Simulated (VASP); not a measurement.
# Mg (I4/mmm) in VASP: further runs, part 2 of 2

VASP 6.6.1.

## (3) Single point, LDA (strain +0.025 along x and y, +0.000 along z)

The input, INCAR:

```
SYSTEM = Mg
  PREC = Accurate
  ENCUT = 520
  EDIFF = 1E-6
  ISMEAR = 0
  SIGMA = 0.15
  LREAL = .False.
  LASPH = .True.
  NELM = 80
  ALGO = Normal
  ISIF = 2
  LWAVE = .False.
  LCHARG = .True.
  LELF = .True.
  LVHAR = .True.
  NBANDS = 7
```

The input, KPOINTS:

```
regular mesh
0
Gamma
  18 18 18
  0 0 0
```

The input, POSCAR:

```
Mg
1.0
   -1.8170836091      1.8170836091      1.7727644967
    1.8170836091     -1.8170836091      1.7727644967
    1.8170836091      1.8170836091     -1.7727644967
Mg
1
Direct
    0.0000000000      0.0000000000      0.0000000000
```

Potentials or basis: VASP PAW LDA potentials, release 64 (Mg).

On the command line:

```bash
$ cat potpaw_LDA.64/Mg/POTCAR > POTCAR
$ mpirun -np 1 vasp_std > vasp.out
```

OUTCAR:

```text
SYSTEM = Mg
   PREC = Accurate
   ENCUT = 520
   EDIFF = 1E-6
   ISMEAR = 0
   LREAL = .False.
   LASPH = .True.
   NELM = 80
   ISIF = 2

 ion  position               nearest neighbor table
   1  0.000  0.000  0.000-

  LATTYP: Found a body centered tetragonal cell.
 ALAT       =     3.6341672182
 C/A-ratio  =     0.9756097561

  Lattice vectors:

 A1 = (  -1.8170836091,   1.8170836091,   1.7727644967)
 A2 = (   1.8170836091,  -1.8170836091,   1.7727644967)
 A3 = (   1.8170836091,   1.8170836091,  -1.7727644967)

Analysis of symmetry for initial positions (statically):
=====================================================================
 Subroutine PRICEL returns:
 Original cell was already a primitive cell.

 Routine SETGRP: Setting up the symmetry group for a
 body centered tetragonal supercell.

 Subroutine GETGRP returns: Found 16 space group operations
 (whereof 16 operations were pure point group operations)
 out of a pool of 16 trial point group operations.

The static configuration has the point symmetry D_4h.

Analysis of symmetry for dynamics (positions and initial velocities):
=====================================================================
 Subroutine PRICEL returns:
 Original cell was already a primitive cell.

 Routine SETGRP: Setting up the symmetry group for a
 body centered tetragonal supercell.

 Subroutine GETGRP returns: Found 16 space group operations
 (whereof 16 operations were pure point group operations)
 out of a pool of 16 trial point group operations.

The dynamic configuration has the point symmetry D_4h.

 Subroutine INISYM returns: Found 16 space group operations
 (whereof 16 operations are pure point group operations),
 and found     1 'primitive' translations

----------------------------------------------------------------------------------------

                                     Primitive cell

  volume of cell :      23.4132

  direct lattice vectors                    reciprocal lattice vectors
    -1.817083609  1.817083609  1.772764497     0.000000000  0.275166205  0.282045360
     1.817083609 -1.817083609  1.772764497     0.275166205  0.000000000  0.282045360
     1.817083609  1.817083609 -1.772764497     0.275166205  0.275166205  0.000000000

  length of vectors
     3.121903209  3.121903209  3.121903209     0.394038101  0.394038101  0.389143778

  position of ions in fractional coordinates (direct lattice)
     0.000000000  0.000000000  0.000000000

  ion indices of the primitive-cell ions
   primitive index   ion index
                 1           1

----------------------------------------------------------------------------------------

 KPOINTS: regular mesh

Automatic generation of k-mesh.
 Grid dimensions read from file:
 generate k-points for:   18   18   18

 Generating k-lattice:

  Cartesian coordinates                     Fractional coordinates (reciprocal lattice)
     0.000000000  0.015287011  0.015669187     0.055555556 -0.000000000  0.000000000
     0.015287011  0.000000000  0.015669187    -0.000000000  0.055555556  0.000000000
     0.015287011  0.015287011  0.000000000     0.000000000  0.000000000  0.055555556

  Length of vectors
     0.021891006  0.021891006  0.021619099

  Shift w.r.t. Gamma in fractional coordinates (k-lattice)
     0.000000000  0.000000000  0.000000000

 Subroutine IBZKPT returns following result:
 ===========================================

 Found    480 irreducible k-points:

 Following reciprocal coordinates:
            Coordinates               Weight
  0.000000  0.000000  0.000000      1.000000
  0.055556  0.000000  0.000000      8.000000
  0.111111  0.000000  0.000000      8.000000
  0.166667  0.000000  0.000000      8.000000
  0.222222  0.000000  0.000000      8.000000
  0.277778  0.000000  0.000000      8.000000
[... 16 lines left out ...]
 -0.277778  0.055556  0.000000     16.000000
 -0.222222  0.055556  0.000000     16.000000
 [... further k-points ...]
   k-points           NKPTS =    480   k-points in BZ     NKDIM =    480   number of bands    NBANDS=      7
   number of dos      NEDOS =    301   number of ions     NIONS =      1
   total plane-waves  NPLWV =  13824
   dimension x,y,z NGX =    24 NGY =   24 NGZ =   24
   dimension x,y,z NGXF=    48 NGYF=   48 NGZF=   48
   ions per type =               1
   NGX,Y,Z   is equivalent  to a cutoff of  12.78, 12.78, 12.78 a.u.
   NGXF,Y,Z  is equivalent  to a cutoff of  25.56, 25.56, 25.56 a.u.
 SYSTEM =  Mg
   PREC   = accura    normal or accurate (medium, high low for compatibility)
   ISTART =      0    job   : 0-new  1-cont  2-samecut
   ICHARG =      2    charge: 1-file 2-atom 10-const
   ISPIN  =      1    spin polarized calculation?
   LNONCOLLINEAR =      F non collinear calculations
   LSORBIT =      F    spin-orbit coupling
   LASPH  =      T    aspherical Exc in radial PAW
   ENCUT  =  520.0 eV  38.22 Ry    6.18 a.u.   5.80  5.80  5.80*2*pi/ulx,y,z
   NELM   =     80;   NELMIN=  2; NELMDL= -5     # of ELM steps
   EDIFF  = 0.1E-05   stopping-criterion for ELM
   LREAL  =      F    real-space projection
   EDIFFG = 0.1E-04   stopping-criterion for IOM
   NSW    =      0    number of steps for IOM
   IBRION =     -1    ionic relax: 0-MD 1-quasi-New 2-CG
   NFREE  =      0    steps in history (QN), initial steepest desc. (CG)
   ISIF   =      2    stress and relaxation
   ISYM   =      2    0-nonsym 1-usesym 2-fastsym
   POTIM  = 0.5000    time-step for ionic-motion
   TEBEG  =    0.0;   TEEND  =   0.0 temperature during run
   PSTRESS=    0.0 pullay stress
   NELECT =       2.0000    total number of electrons
   NUPDOWN=      -1.0000    fix difference up-down
   EMIN   =  10.00;   EMAX   =-10.00  energy-range for DOS
   EFERMI =   0.00;   METHOD = LEGACY
   ISMEAR =     0;   SIGMA  =   0.15  broadening in eV -4-tet -1-fermi 0-gaus
   EFERMI_NEDOS =   21; number of points for ismear=-14 and -15
   IALGO  =     38    algorithm
   IMIX   =      4    mixing-type and parameters
     AMIX     =   0.40;   BMIX     =  1.00
     AMIX_MAG =   1.60;   BMIX_MAG =  1.00
  volume/ion in A,a.u.               =      23.41       158.00
  Fermi-wavevector in a.u.,A,eV,Ry     =   0.720993  1.362480  7.072734  0.519831
  Thomas-Fermi vector in A             =   1.810587
   LORBIT       =      0    0 simple, 1 ext, 2 COOP (PROOUT), +10 PAW based schemes
   GGA     = CA    functional components
   LHFCALC =     F    Hartree Fock is set to
   AEXX    =    0.0000 exact exchange contribution
   IVDW    =     0    specifies the selected vdW correction
   LEPSILON=     F    determine dielectric tensor
   LRPA    =     F    only Hartree local field effects (RPA)
 non-spin polarized calculation
 Gauss-broadening in eV      SIGMA  =   0.15
  energy-cutoff  :      520.00
  volume of cell :       23.41
 maximum number of plane-waves:       650
   NGX = 11   NGY = 11   NGZ = 11

 number of electron       2.0000000 magnetization

 Free energy of the ion-electron system (eV)
  ---------------------------------------------------
  ext. energy  EPLUGINS =         0.00000000
  ---------------------------------------------------
  free energy    TOTEN  =        -1.76333348 eV

  energy without entropy =       -1.75887580  energy(sigma->0) =       -1.76110464

 E-fermi :   2.3936     XC(G=0):  -8.6200

 val. band max:        2.3902196191   @ k =  -0.4444   0.4444   0.0000
 cond. band min:       2.4074847571   @ k =   0.5000   0.5000   0.2222
 fundamental gap:      0.0172651381
 Fermi energy:         2.3935986445

 k-point     1 :       0.0000    0.0000    0.0000
  band No.  band energies     occupation
      1      -4.4636      2.00000
      2      14.8706      0.00000
      3      15.3508      0.00000
      4      15.3508      0.00000
      5      16.8248      0.00000
      6      16.8248      0.00000
      7      16.9789      0.00000
[... 221 lines left out ...]
 k-point    24 :      -0.2222    0.0556    0.0000
  band No.  band energies     occupation
      1      -3.5360      2.00000
      2       9.8846      0.00000
      3      11.6814      0.00000
      4      13.1328      0.00000
      5      14.4843      0.00000
      6      15.9705      0.00000
      7      17.6556      0.00000

 [... further k-points ...]

------------------------ aborting loop because EDIFF is reached ----------------------------------------

  FORCE on cell =-STRESS in cart. coord.  units (eV):
  Direction    XX          YY          ZZ          XY          YZ          ZX
  --------------------------------------------------------------------------------------
  -------------------------------------------------------------------------------------
  Total       -0.4369276     -0.4369276     -0.4341511      0.0000000      0.0000000      0.0000000
  in kB      -29.8991773    -29.8991773    -29.7091791      0.0000000      0.0000000      0.0000000
  external PRESSURE =     -29.8358446 kB  Pullay stress =       0.0000000 kB

 VOLUME and BASIS-vectors are now :
 -----------------------------------------------------------------------------
  energy-cutoff  :      520.00
  volume of cell :       23.41
      direct lattice vectors                 reciprocal lattice vectors
    -1.817083609  1.817083609  1.772764497     0.000000000  0.275166205  0.282045360
     1.817083609 -1.817083609  1.772764497     0.275166205  0.000000000  0.282045360
     1.817083609  1.817083609 -1.772764497     0.275166205  0.275166205  0.000000000

 POSITION                                       TOTAL-FORCE (eV/Angst)
 -----------------------------------------------------------------------------------
      0.00000      0.00000      0.00000         0.000000     -0.000000      0.000000
 -----------------------------------------------------------------------------------
    total drift:                                0.000000      0.000000      0.000000

  FREE ENERGIE OF THE ION-ELECTRON SYSTEM (eV)
  ---------------------------------------------------
  free  energy   TOTEN  =        -1.7633334777 eV

  energy  without entropy=       -1.7588758041  energy(sigma->0) =       -1.76110464
```

OSZICAR:

```text
N       E                     dE             d eps       ncg     rms          rms(c)
DAV:   1    -0.117440110958E+01   -0.11744E+01   -0.74794E+02  7196   0.187E+02
DAV:   2    -0.177259167425E+01   -0.59819E+00   -0.57208E+00  8764   0.105E+01
DAV:   3    -0.177524654340E+01   -0.26549E-02   -0.26541E-02  8498   0.755E-01
DAV:   4    -0.177525089179E+01   -0.43484E-05   -0.43481E-05  9653   0.235E-02
DAV:   5    -0.177525090152E+01   -0.97319E-08   -0.99602E-08  8610   0.719E-04    0.666E-01
DAV:   6    -0.176860346652E+01    0.66474E-02   -0.48831E-04  7525   0.106E-01    0.422E-01
DAV:   7    -0.176333657388E+01    0.52669E-02   -0.17670E-03  7084   0.194E-01    0.227E-02
DAV:   8    -0.176333401490E+01    0.25590E-05   -0.86823E-06 10199   0.154E-02    0.533E-03
DAV:   9    -0.176333347766E+01    0.53724E-06   -0.29531E-07  6601   0.217E-03
   1 F= -.17633335E+01 E0= -.17611046E+01  d E =-.445767E-02
```

Run time: 29 s. Hardware: 1 thread of Intel Xeon 8481C, shared host; peak memory 0.19 GiB.

Results:

```
Free energy            : -1.7633 eV
Pressure               : -3.0 GPa
Band gap on the k mesh : zero (bands 1 and 2 overlap by 4.64 eV)
```

Caveat: the cell differs from its parent crystal (strain +0.025 along x and y, +0.000 along z).

## (4) Single point, LDA (strain +0.050 along x and y, +0.000 along z)

The input, INCAR:

```
PREC = Accurate
ENCUT = 520
EDIFF = 1E-6
ISMEAR = 0
SIGMA = 0.15
LREAL = False
LASPH = True
NELM = 80
ALGO = Fast
ISIF = 2
LWAVE = False
LCHARG = True
GGA = CA
LELF = True
LVHAR = True
NBANDS = 7
```

The input, KPOINTS:

```
Automatic mesh
0
Gamma
  18 18 18
```

The input, POSCAR:

```
Mg
1.0
   -1.8614027215      1.8614027215      1.7727644967
    1.8614027215     -1.8614027215      1.7727644967
    1.8614027215      1.8614027215     -1.7727644967
Mg
1
Direct
    0.0000000000      0.0000000000      0.0000000000
```

On the command line:

```bash
$ cat potpaw_LDA.64/Mg/POTCAR > POTCAR
$ mpirun -np 1 vasp_std > vasp.out
```

It took 32 s on 1 thread of Intel Xeon 8481C, shared host; peak memory 0.2 GiB.

It converged, with:

```yaml
Free_energy: -1.7374 eV
Pressure: -4.1 GPa
Band_gap_on_the_k_mesh: zero (bands 1 and 2 overlap by 4.46 eV)
```

Levels at points of the mesh, in eV from the Fermi level:
```
           k point  band 1  band 2  band 3  band 4
(0.00, 0.00, 0.00)   -6.64   11.90   12.83   12.83
(0.50, 0.00, 0.00)   -1.28   -0.84    8.14    8.45
(0.50, 0.50, 0.00)   -1.48   -1.18    8.96    9.21
(0.50, 0.50, 0.50)    3.28    3.28    3.84    4.16
```

Caveat: the cell differs from its parent crystal (strain +0.050 along x and y, +0.000 along z); the cell stands under tension.

## (5) Single point, LDA (strain +0.025 along x and y, +0.050 along z)

The input, INCAR:

```
ALGO     = Normal         # electronic algorithm
EDIFF    = 1E-6           # SCF threshold, eV
ENCUT    = 520            # plane-wave cutoff, eV
ISIF     = 2              # what is computed and relaxed
ISMEAR   = 0              # smearing method
LASPH    = T              # aspherical terms in the spheres
LCHARG   = T              # write CHGCAR
LELF     = T              # ELF
LREAL    = F              # projectors in reciprocal space
LVHAR    = T            
LWAVE    = F              # write WAVECAR
NBANDS   = 7              # bands
NELM     = 60             # most SCF steps
PREC     = Accurate       # precision mode
SIGMA    = 0.15           # smearing width, eV
```

The input, KPOINTS:

```
k-points
0
Gamma
  18 18 18
```

The input, POSCAR:

```
Mg
1.0
   -1.8170836091      1.8170836091      1.8614027215
    1.8170836091     -1.8170836091      1.8614027215
    1.8170836091      1.8170836091     -1.8614027215
Mg
1
Direct
    0.0000000000      0.0000000000      0.0000000000
```

On the command line:

```bash
$ cat potpaw_LDA.64/Mg/POTCAR > POTCAR
$ mpirun -np 1 vasp_std > vasp.out
```

Run time: 27 s. Hardware: 1 thread of Intel Xeon 8481C, shared host; peak memory 0.2 GiB.

It converged, with:

```yaml
Free_energy: -1.7371 eV
Pressure: -4.2 GPa
Band_gap_on_the_k_mesh: zero (bands 1 and 2 overlap by 4.29 eV)
```

Stress tensor (GPa, compression positive):
```
-4.20  0.00  0.00
 0.00 -4.20  0.00
 0.00  0.00 -4.08
```

Levels at points of the mesh, in eV from the Fermi level:
```csv
k point,band 1,band 2,band 3,band 4
"(0.00, 0.00, 0.00)",-6.66,12.33,12.33,12.78
"(0.50, 0.00, 0.00)",-1.40,-1.03,8.51,8.79
"(0.50, 0.50, 0.00)",-1.30,-0.86,8.12,8.42
"(0.50, 0.50, 0.50)",3.26,3.78,3.78,3.91
```

Caveat: the cell differs from its parent crystal (strain +0.025 along x and y, +0.050 along z); the cell stands under tension.

## (6) Overview

| cell | gap on the mesh (eV) | pressure (GPa) |
| --- | --- | --- |
| a = 3.123 Å, angles 110.8, 110.8, 106.8°, 1 atom | none | -3.0 |
| a = 3.122 Å, angles 108.8, 108.8, 110.8°, 1 atom | none | -3.0 |
| a = 3.174 Å, angles 108.2, 108.2, 112.1°, 1 atom | none | -4.1 |
| a = 3.173 Å, angles 110.1, 110.1, 108.2°, 1 atom | none | -4.2 |

Alike in all rows: task single point; level LDA; potentials or basis VASP PAW LDA potentials, release 64 (Mg); no spin polarisation; k mesh 18 × 18 × 18; cutoff (eV) 520; smearing gaussian 0.15 eV.

Caveats: the cell stands under tension (at least some runs).

Total energies depend on the potentials used, so only differences within one code and one set of settings carry meaning.

The gap in the log of VASP goes by the Fermi energy; the results here count the filled bands.